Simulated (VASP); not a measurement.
Crystal: PrScO.

```
CELL_PARAMETERS angstrom
5.04577 0.00000 0.00000
-2.52288 4.36976 0.00000
0.00000 0.00000 5.18250
ATOMIC_POSITIONS crystal
Pr 0.33333 0.66667 0.50000
Pr 0.66667 0.33333 0.50000
Sc 0.33333 0.66667 0.00000
Sc 0.66667 0.33333 0.00000
O 0.00000 0.00000 0.71433
O 0.00000 0.00000 0.28567
```

The cell was generated, and may not be a known phase.

```yaml
Program: VASP 6.6.1
Task: relaxation of cell and atoms
Functional: PBE
Potentials_or_basis: VASP PAW PBE potentials, release 64 (Pr_3, Sc_sv, O), 4f in core
Cutoff: 600 eV
k_mesh: 4 × 4 × 3
Occupations: gaussian, width 0.2 eV
Spin: no spin polarisation
```

At the start: pressure 7.4 GPa; volume 19.04 Å³/atom.

**Question.** Where does the relaxation end?

**Answer.** Over 10 steps the energy falls by 352.0 meV/atom and the volume is 20.11 Å³/atom (+5.6 %); space group P6/mmm (No. 191, to 0.1 Å) before and after.

Step by step:
```tsv
step	energy change (eV)	largest force (eV/Å)	pressure (GPa)	volume (Å³)
1	0.0000	0.7466	7.42	114.27
2	-2.0418	0.0859	-2.59	127.96
3	-2.0429	0.1104	-2.46	127.62
4	-2.0422	0.1288	-2.36	127.37
5	-2.0993	0.1538	-0.24	121.95
6	-2.0993	0.1536	-0.25	121.97
7	-2.1038	0.1617	0.04	121.18
8	-2.1047	0.1665	0.24	120.66
9	-2.1084	0.1174	0.14	120.66
10	-2.1123	0.0110	-0.07	120.65
```

Final structure:
```
Pr Sc O
1.0
     4.82702    0.00000    0.00000
    -2.41351    4.18032    0.00000
     0.00000    0.00000    5.97925
Pr Sc O
2 2 2
Direct
  0.33333 0.66667 0.50000
  0.66667 0.33333 0.50000
  0.33333 0.66667 0.00000
  0.66667 0.33333 0.00000
  0.00000 0.00000 0.73188
  0.00000 0.00000 0.26812
```

Caveat: the k points lie up to 0.38 Å⁻¹ apart in the final cell; a cell axis changed by over 15 % at a fixed basis, so the end point is rough; the run has no spin polarisation.

Cost: the PBE cell relaxation behind this (6 atoms in its input) took 3.3 min on one MPI rank of Intel Xeon 6975P-C (Granite Rapids). Command: `mpirun -np 1 vasp_std > vasp.out`. The host was shared with other jobs, which can slow a run.
